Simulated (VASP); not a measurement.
Write the native input for VASP 6.6.1 that does the following.

* Task: single point
* Functional: PBEsol
* Potentials or basis: VASP PAW PBE potentials, release 64 (Ga_d, Sb)
* Cutoff: 500 eV
* k mesh: 12 × 12 × 12
* Occupations: fermi-dirac, width 0.05 eV
* Spin: no spin polarisation
* Dipole correction: no
* Further INCAR settings: ALGO = Normal; EDIFF = 1e-06; NBANDS = 16

The structure of GaSb lies in POSCAR:

```
GaSb
1.0
    0.0000000000      3.0556506668      3.0556506668
    3.0556506668      0.0000000000      3.0556506668
    3.0556506668      3.0556506668      0.0000000000
Ga Sb
1 1
Direct
    0.0000000000      0.0000000000      0.0000000000
    0.7500000000      0.7500000000      0.7500000000
```

The input as run:

INCAR

```
ALGO     = Normal         # electronic algorithm
EDIFF    = 1E-6           # SCF threshold, eV
ENCUT    = 500            # plane-wave cutoff, eV
GGA      = PS             # functional
GGA_COMPAT= False        
ISIF     = 2              # what is computed and relaxed
ISMEAR   = -1             # smearing method
LASPH    = True           # aspherical terms in the spheres
LCHARG   = False          # write CHGCAR
LREAL    = False          # projectors in reciprocal space
LWAVE    = False          # write WAVECAR
NBANDS   = 16             # bands
NELM     = 120            # most SCF steps
PREC     = Accurate       # precision mode
SIGMA    = 0.05           # smearing width, eV
```

KPOINTS

```
k-points
0
Gamma
  12 12 12
```

Potentials or basis: VASP PAW PBE potentials, release 64 (Ga_d, Sb).

Run with:

```bash
$ cat potpaw_PBE.64/Ga_d/POTCAR potpaw_PBE.64/Sb/POTCAR > POTCAR
$ mpirun -np 1 vasp_std > vasp.out
```

Results of the run:

| Quantity | Value |
| --- | --- |
| Pressure | 0.1 GPa |
| Band gap on the k mesh | 0.01 eV |

Caveat: the smearing spreads over this small gap; semilocal functionals underestimate gaps, and a narrow one can read as zero; the PAW data sets were made with another functional, which shifts forces and pressure a little; spin-orbit coupling is left out, which moves the levels of the heavy elements.

It took 39 s on 1 thread of Intel Xeon 8259CL (shared host), peak memory 0.22 GiB.
